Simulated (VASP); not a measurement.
A run of VASP 6.6.1 is set up as follows.

Contents of INCAR:

```
SYSTEM = Ta
  ALGO = Normal
  EDIFF = 1E-7
  EDIFFG = -0.015
  ENCUT = 500
  GGA = PS
  GGA_COMPAT = .False.
  IBRION = 2
  ISIF = 3
  ISMEAR = 0
  LASPH = .True.
  LCHARG = .False.
  LREAL = .False.
  LWAVE = .False.
  NELM = 120
  NELMIN = 4
  NSW = 80
  PREC = Accurate
  SIGMA = 0.1
```

File KPOINTS:

```
k-points
0
Gamma
  14 14 14
  0 0 0
```

POSCAR

```
Ta
1.0
    3.2804820870      0.0000000000      0.0000000000
    0.0000000000      3.2804820870      0.0000000000
   -1.6402410435     -1.6402410435      4.9207231305
Ta
3
Direct
    0.0000000000      0.0000000000      0.0000000000
    0.3333333333      0.3333333333      0.6666666667
    0.6666666667      0.6666666667      0.3333333333
```

Potentials or basis: VASP PAW PBE potentials, release 64 (Ta_pv).

Run with:

```bash
$ cat potpaw_PBE.64/Ta_pv/POTCAR > POTCAR
$ mpirun -np 1 vasp_std > vasp.out
```

Question: What does it give for the band gap on the k mesh?

Answer: Zero (an odd number of electrons rules out a gap without spin polarisation).

Question: Predict the space group after relaxing (to 0.1 Å).

Answer: Im-3m (No. 229).

The path:
| step | energy change (eV) | largest force (eV/Å) | pressure (GPa) | volume (Å³) |
| --- | --- | --- | --- | --- |
| 1 | 0.0000 | 0.0000 | 0.41 | 52.95 |
| 2 | 0.0006 | 0.0000 | -0.96 | 53.31 |
| 3 | -0.0001 | 0.0000 | -0.02 | 53.06 |

Caveat: the PAW data sets were made with another functional, which shifts forces and pressure a little; spin-orbit coupling is left out, which moves the levels of the heavy elements.

Cost: the PBEsol cell relaxation behind this (3 atoms in its input) took 11 min of wall time on one MPI rank of virtual AMD Turin. The host was shared with other jobs, which can slow a run.
